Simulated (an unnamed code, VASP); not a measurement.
# FeO: VASP beside the unnamed code

```
CELL_PARAMETERS angstrom
1.55679 0.89881 2.51958
-1.55679 0.89881 2.51958
0.00000 -1.79763 2.51958
ATOMIC_POSITIONS crystal
Fe 0.00000 0.00000 0.00000
O 0.50000 0.50000 0.50000
```

Alike in both runs: task single point; functional PBE; dispersion D4; k mesh 14 × 14 × 14; occupations fermi-dirac, width 0.1 eV; collinear spin.

|  | VASP | unnamed code |
| --- | --- | --- |
| version | VASP 6.6.1 | unnamed code |
| potentials or method | VASP PAW PBE potentials, release 64 (Fe, O), cutoff 600 eV | plane waves, PAW |
| valence electrons in the cell | 14 | 22 |

```tsv
	VASP	unnamed code	unnamed code less VASP
net moment per atom (μB)	2.00	2.00	+0.001
size of the moment on the site where the two differ most (μB)	3.62	3.47	-0.152
```

Site moments also hang on the region over which each program counts them. VASP's potentials hold 14 valence electrons a cell and the unnamed code's 22, so a difference there can come from the potentials and not from the codes.
